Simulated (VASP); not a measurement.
# Rb (I4/mmm) in VASP: elastic constants with LDA

Aim: the elastic constants of Rb with LDA.

All numbers are computed with VASP 6.6.1; they aren't measurements. Logs are shortened: lines on timing, memory, paths and dates and some standing lists are left out, and cuts for length are marked.

**1. The cell of the first run**

Symmetry: I4/mmm, No. 139, tetragonal system. The conventional cell has a = 5.909 Å, b = 5.909 Å, c = 5.462 Å, α = 90.00°, β = 90.00°, γ = 90.00°.

**2. Elastic constants, LDA**

Input file INCAR:

```
SYSTEM = Rb
PREC = Accurate
ENCUT = 500
EDIFF = 1E-8
ISMEAR = -1
SIGMA = 0.01
LREAL = .FALSE.
LASPH = .TRUE.
NELM = 120
ALGO = Normal
ISIF = 3
LWAVE = .FALSE.
LCHARG = .TRUE.
NBANDS = 10
IBRION = 6
NFREE = 2
POTIM = 0.015
NSW = 1
GGA_COMPAT = .FALSE.
```

Input file KPOINTS:

```
Automatic mesh
0
G
  4 4 4
  0 0 0
```

Input file POSCAR:

```
Rb
1.0
   -2.9545118600      2.9545118600      2.7308451950
    2.9545118600     -2.9545118600      2.7308451950
    2.9545118600      2.9545118600     -2.7308451950
Rb
1
Direct
    0.0000000000      0.0000000000      0.0000000000
```

Potentials or basis: VASP PAW LDA potentials, release 64 (Rb_sv).

Launch:

```
$ cat potpaw_LDA.64/Rb_sv/POTCAR > POTCAR
$ mpirun -np 1 vasp_std > vasp.out
```

OUTCAR:

```text
SYSTEM = Rb
   PREC = Accurate
   ENCUT = 500
   EDIFF = 1E-8
   ISMEAR = -1
   LREAL = .FALSE.
   LASPH = .TRUE.
   NELM = 120
   ISIF = 3
   IBRION = 6
   NFREE = 2
   POTIM = 0.015
   NSW = 1

 ion  position               nearest neighbor table
   1  0.000  0.000  0.000-

  LATTYP: Found a body centered tetragonal cell.
 ALAT       =     5.9090237200
 C/A-ratio  =     0.9242965757

  Lattice vectors:

 A1 = (  -2.9545118600,   2.9545118600,   2.7308451950)
 A2 = (   2.9545118600,  -2.9545118600,   2.7308451950)
 A3 = (   2.9545118600,   2.9545118600,  -2.7308451950)

Analysis of symmetry for initial positions (statically):
=====================================================================
 Subroutine PRICEL returns:
 Original cell was already a primitive cell.

 Routine SETGRP: Setting up the symmetry group for a
 body centered tetragonal supercell.

 Subroutine GETGRP returns: Found 16 space group operations
 (whereof 16 operations were pure point group operations)
 out of a pool of 16 trial point group operations.

The static configuration has the point symmetry D_4h.

Analysis of symmetry for dynamics (positions and initial velocities):
=====================================================================
 Subroutine PRICEL returns:
 Original cell was already a primitive cell.

 Routine SETGRP: Setting up the symmetry group for a
 body centered tetragonal supercell.

 Subroutine GETGRP returns: Found 16 space group operations
 (whereof 16 operations were pure point group operations)
 out of a pool of 16 trial point group operations.

The dynamic configuration has the point symmetry D_4h.

 Subroutine INISYM returns: Found 16 space group operations
 (whereof 16 operations are pure point group operations),
 and found     1 'primitive' translations

----------------------------------------------------------------------------------------

                                     Primitive cell

  volume of cell :      95.3517

[... 230 lines left out ...]

------------------------ aborting loop because EDIFF is reached ----------------------------------------
[... 65 lines left out ...]
--------------------------------------- Ionic step       17  -------------------------------------------

 number of electron       9.0000000 magnetization

 Free energy of the ion-electron system (eV)
  ---------------------------------------------------
  ext. energy  EPLUGINS =         0.00000000
  ---------------------------------------------------
  free energy    TOTEN  =        -0.97167651 eV

  energy without entropy =       -0.96926335  energy(sigma->0) =       -0.97046993

 E-fermi :  -0.3506     XC(G=0):  -5.5598

 val. band max:       -0.3652353860   @ k =   0.5000   0.2500  -0.0000
 cond. band min:      -0.2328967715   @ k =   0.2500   0.2500  -0.0000
 fundamental gap:      0.1323386145
 Fermi energy:        -0.3505722716

 k-point     1 :       0.0000    0.0000    0.0000
  band No.  band energies     occupation
      1     -29.1290      2.00000
      2     -13.2341      2.00000
      3     -13.2341      2.00000
      4     -13.2330      2.00000
      5      -2.2246      2.00000
      6       2.9870      0.00000
      7       3.3816      0.00000
      8       3.3816      0.00000
      9       3.8935      0.00000
     10       4.4344      0.00000
[... 182 lines left out ...]
  FREE ENERGIE OF THE ION-ELECTRON SYSTEM (eV)
  ---------------------------------------------------
  free  energy   TOTEN  =        -0.9716765138 eV

  energy  without entropy=       -0.9692633476  energy(sigma->0) =       -0.97046993

 INTERNAL STRAIN TENSORS FROM STRAINED CELLS
 ============================================

 INTERNAL STRAIN TENSOR FOR ION    1 for displacements in x,y,z  (eV/Angst):
          X           Y           Z          XY          YZ          ZX
  --------------------------------------------------------------------------------
  x     0.00000    -0.00000     0.00000     0.00000     0.00000     0.00000
  y     0.00000     0.00000    -0.00000     0.00000     0.00000    -0.00000
  z     0.00000    -0.00000    -0.00000     0.00000     0.00000    -0.00000

 INTERNAL STRAIN TENSORS FROM DISPLACED ATOMS
 ============================================

 INTERNAL STRAIN TENSOR FOR ION    1 for displacements in x,y,z  (eV/Angst):
          X           Y           Z          XY          YZ          ZX
  --------------------------------------------------------------------------------
  x     0.00000     0.00000     0.00000     0.00000     0.00000     0.00000
  y     0.00000     0.00000     0.00000     0.00000     0.00000     0.00000
  z     0.00000     0.00000     0.00000     0.00000     0.00000     0.00000

 Eigenvectors and eigenvalues of the dynamical matrix
 ----------------------------------------------------

   1 f  =    0.000000 THz     0.000000 2PiTHz    0.000000 cm-1     0.000000 meV
             X         Y         Z           dx          dy          dz
      0.000000  0.000000  0.000000     0.000000    0.000000    1.000000

   2 f/i=    0.000000 THz     0.000000 2PiTHz    0.000000 cm-1     0.000000 meV
             X         Y         Z           dx          dy          dz
      0.000000  0.000000  0.000000    -0.857039    0.515252    0.000000

   3 f/i=    0.000000 THz     0.000000 2PiTHz    0.000000 cm-1     0.000000 meV
             X         Y         Z           dx          dy          dz
      0.000000  0.000000  0.000000    -0.515252   -0.857039    0.000000

--------------------------------------------------------------------------------------------------------

 ELASTIC MODULI CONTR FROM IONIC RELAXATION (kBar)
 Direction    XX          YY          ZZ          XY          YZ          ZX
 --------------------------------------------------------------------------------
 XX           0.0000      0.0000      0.0000      0.0000      0.0000      0.0000
 YY           0.0000      0.0000      0.0000      0.0000      0.0000      0.0000
 ZZ           0.0000      0.0000      0.0000      0.0000      0.0000      0.0000
 XY           0.0000      0.0000      0.0000      0.0000      0.0000      0.0000
 YZ           0.0000      0.0000      0.0000      0.0000      0.0000      0.0000
 ZX           0.0000      0.0000      0.0000      0.0000      0.0000      0.0000
 --------------------------------------------------------------------------------

 TOTAL ELASTIC MODULI (kBar)
 Direction    XX          YY          ZZ          XY          YZ          ZX
 --------------------------------------------------------------------------------
 XX         -23.8949     76.0311     10.6298      0.0000     -0.0000      0.0000
 YY          76.0311    -23.8949     10.6298      0.0000      0.0000      0.0000
 ZZ          10.6298     10.6298     41.1910      0.0000     -0.0000      0.0000
 XY           0.0000      0.0000      0.0000    -76.6572      0.0000      0.0000
 YZ          -0.0000      0.0000     -0.0000      0.0000    -58.8476      0.0000
 ZX           0.0000      0.0000      0.0000      0.0000      0.0000    -58.8476
 --------------------------------------------------------------------------------
```

OSZICAR:

```text
N       E                     dE             d eps       ncg     rms          rms(c)
DAV:   1     0.396849205080E+02    0.39685E+02   -0.31880E+03   260   0.637E+02
DAV:   2     0.162418546625E+01   -0.38061E+02   -0.37388E+02   282   0.122E+02
DAV:   3    -0.847692844884E+00   -0.24719E+01   -0.24664E+01   348   0.310E+01
[... 180 lines left out ...]
DAV:   3    -0.971676208706E+00   -0.81099E-04   -0.82003E-04   384   0.141E-01    0.895E-03
DAV:   4    -0.971676422524E+00   -0.21382E-06   -0.11722E-05   286   0.194E-02    0.315E-03
DAV:   5    -0.971676606042E+00   -0.18352E-06   -0.20351E-06   390   0.832E-03    0.204E-03
DAV:   6    -0.971676516849E+00    0.89193E-07   -0.29008E-07   298   0.371E-03    0.506E-04
DAV:   7    -0.971676513788E+00    0.30616E-08   -0.82376E-08   386   0.172E-03
  17 F= -.97167651E+00 E0= -.97046993E+00  d E =-.241317E-02
```

It took 4 min on 1 thread of AMD EPYC 7R43 (Zen 3), shared host; peak memory 0.17 GiB.

Results:

```yaml
Voigt_bulk_modulus: 2 GPa
```

Elastic tensor in Voigt notation (GPa, in the Cartesian axes of the cell as first typed):
```
-3  7  1  0  0  0
 7 -3  1  0  0  0
 1  1  3  0  0  0
 0  0  0 -6  0  0
 0  0  0  0 -6  0
 0  0  0  0  0 -8
```

Clamped-ion elastic tensor (GPa):
```
-3  7  1  0  0  0
 7 -3  1  0  0  0
 1  1  3  0  0  0
 0  0  0 -6  0  0
 0  0  0  0 -6  0
 0  0  0  0  0 -8
```

On the elastic constants: the pressures along x, y and z are −0.31, −0.31 and −0.67 GPa, from OUTCAR's first "in kB" line. With IBRION = 6, VASP's tables follow a convention in which the nine constants of the upper-left block (C11, C12, …, C33) lack the cell's pressure, while stability, moduli and sound speeds follow from the slopes of stress against strain, which include it. So each of those nine had the mean of the pressures along its two axes added, and the others, such as C44, are unchanged. For a stress that isn't hydrostatic this is approximate, and the constants may still be off by about 0.35 GPa. That makes C11 −3 GPa in place of −2. The table in the OUTCAR excerpt is as VASP printed it.

Caveat: the k points lie up to 0.39 Å⁻¹ apart; the elastic tensor has a negative eigenvalue, so either the cell is unstable as it stands or the mesh is too thin.
